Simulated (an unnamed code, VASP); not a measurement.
**One calculation of Ti3H, two programs**

INCAR

```
PREC     = Accurate       # precision mode
ENCUT    = 520            # plane-wave cutoff, eV
EDIFF    = 1E-6           # SCF threshold, eV
ISMEAR   = 0              # smearing method
SIGMA    = 0.1            # smearing width, eV
LREAL    = False          # projectors in reciprocal space
LASPH    = True           # aspherical terms in the spheres
NELM     = 100            # most SCF steps
ALGO     = Normal         # electronic algorithm
ISIF     = 2              # what is computed and relaxed
LWAVE    = False          # write WAVECAR
LCHARG   = False          # write CHGCAR
LDIPOL   = True         
IDIPOL   = 3            
DIPOL    = 0.5 0.5 0.311
GGA      = PE             # functional
NBANDS   = 47             # bands
```

Contents of KPOINTS:

```
Automatic mesh
0
Gamma
  6 6 1
```

Contents of POSCAR:

```
Ti3H
1.0
    4.6039800811      0.0000000000      0.0000000000
   -2.3019900405      3.9871637087      0.0000000000
    0.0000000000      0.0000000000     22.4969948581
Ti H
6 2
Direct
    0.6666666667      0.3333333333      0.1778015253
    0.3333333333      0.6666666667      0.2195752601
    0.0000000000      0.0000000000      0.2613489950
    0.6666666667      0.3333333333      0.2980583739
    0.3333333333      0.6666666667      0.3304600279
    0.0000000000      0.0000000000      0.3776946615
    0.2757109188      0.7242890812      0.4119214551
    0.3909557479      0.6090442521      0.4119214551
```

Input for the unnamed code:

```yaml
crystal:
  lattice:
    - [4.6039800811, 0.0, 0.0]
    - [-2.3019900405, 3.9871637087, 0.0]
    - [0.0, 0.0, 22.4969948581]
  atoms:
    - { symbol: Ti, position: [0.6666666667, 0.3333333333, 0.1778015253] }
    - { symbol: Ti, position: [0.3333333333, 0.6666666667, 0.2195752601] }
    - { symbol: Ti, position: [0.0, 0.0, 0.261348995] }
    - { symbol: Ti, position: [0.6666666667, 0.3333333333, 0.2980583739] }
    - { symbol: Ti, position: [0.3333333333, 0.6666666667, 0.3304600279] }
    - { symbol: Ti, position: [0.0, 0.0, 0.3776946615] }
    - { symbol: H, position: [0.2757109188, 0.7242890812, 0.4119214551] }
    - { symbol: H, position: [0.3909557479, 0.6090442521, 0.4119214551] }
basis:
  ecutwfc: 420
kpoints:
  mp_grid: { grid: [6, 6, 1] }
hamiltonian:
  xc: pbe
scf:
  occupations: { method: gaussian, width: 0.1 }
output:
  forces: true
  eigenvalues: true
efield:
  axis: 3
  dipole_correction: true
  ramp_width: 0.04
```

Alike in both runs: task single point; functional PBE; k mesh 6 × 6 × 1; occupations gaussian, width 0.1 eV; no spin polarisation.

|  | VASP | unnamed code |
| --- | --- | --- |
| version | VASP 6.6.1 | unnamed code |
| potentials or method | VASP PAW PBE potentials, release 64 (Ti_sv, H) | scalar-relativistic, plane waves, PAW |
| plane-wave cutoff (eV) | 520 | 420 |
| valence electrons in the cell | 74 | 74 |

VASP gave:

```
gap on the k mesh at the Fermi level (eV) : none
rms of the force components (eV/Å)        : 0.331
```

Problem. Estimate the unnamed code's values.

Solution. gap on the k mesh at the Fermi level (eV): none; rms of the force components (eV/Å): 0.334.

Atom by atom the forces differ by 0.006 eV/Å (rms over components). A gap of «none» marks a metal or a gap that the smearing closes.

Cost of the runs:

|  | unnamed code | VASP |
| --- | --- | --- |
| wall time | 25 s | not given |
| run on | 1 thread | 1 core |
| processor | Arm Neoverse V1 | AMD EPYC 9R45 (Zen 5) |
| launch command | `dft run input.yaml --threads 1 --pin off --max-ram 3072MiB --backend cpu --events-out ev --progress --plain --runs-dir out` | `mpirun -np 1 vasp_std > vasp.out` |

Each run was timed once on a host shared with other jobs, which can slow it. A time includes anything else that the run computed. The unnamed code was a development build. These times show the scale of the cost.
